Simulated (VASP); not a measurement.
Input of a VASP 6.6.1 run:

File INCAR:

```
SYSTEM = Al3NiP4
PREC = Accurate ; ENCUT = 520
EDIFF = 1E-6 ; ISMEAR = -1
SIGMA = 0.01 ; LREAL = .False.
LASPH = .True. ; NELM = 200
ALGO = Normal ; ISIF = 2
LWAVE = .False. ; LCHARG = .False.
ISPIN = 2 ; MAGMOM = 2 0 0 0 0 0 0 0
LORBIT = 11 ; LMAXMIX = 4
LDAU = .True. ; LDAUTYPE = 2
LDAUL = 2 -1 -1 ; LDAUU = 4 0 0
LDAUJ = 0 0 0 ; LDAUPRINT = 1
GGA = PE ; NBANDS = 34
GGA_COMPAT = .False.
```

The input KPOINTS:

```
regular mesh
0
Gamma
  1 1 1
  0 0 0
```

The input POSCAR:

```
Al3NiP4
1.0
    5.4600000000      0.0000000000      0.0000000000
    0.0000000000      5.4600000000      0.0000000000
    0.0000000000      0.0000000000      5.4600000000
Ni Al P
1 3 4
Direct
    0.0000000000      0.0000000000      0.0000000000
    0.0000000000      0.5000000000      0.5000000000
    0.5000000000      0.0000000000      0.5000000000
    0.5000000000      0.5000000000      0.0000000000
    0.2500000000      0.2500000000      0.2500000000
    0.2500000000      0.7500000000      0.7500000000
    0.7500000000      0.2500000000      0.7500000000
    0.7500000000      0.7500000000      0.2500000000
```

Potentials or basis: VASP PAW PBE potentials, release 64 (Ni, Al, P).

Launch:

```console
$ cat potpaw_PBE.64/Ni/POTCAR potpaw_PBE.64/Al/POTCAR potpaw_PBE.64/P/POTCAR > POTCAR
$ mpirun -np 1 vasp_gam > vasp.out
```

What does it give for the pressure?

1.3 GPa.

Estimate the largest force.

0.219 eV/Å.

Estimate the net moment.

3.00 μB per cell.

Forces on the atoms (eV/Å):
```
Ni   0.000  0.000  0.000
Al   0.000  0.000  0.000
Al   0.000  0.000  0.000
Al   0.000  0.000  0.000
P   -0.127 -0.127 -0.127
P   -0.127  0.127  0.127
P    0.127 -0.127  0.127
P    0.127  0.127 -0.127
```

Caveat: the k points lie up to 1.15 Å⁻¹ apart; the U is typed as a test and isn't derived for this compound. The state reached can hang on the start; a lower one may exist.

The PBE+U single point behind this (8 atoms in its input) took 44 s on one MPI rank of Intel Xeon 8259CL. The host was shared with other jobs, which can slow a run.
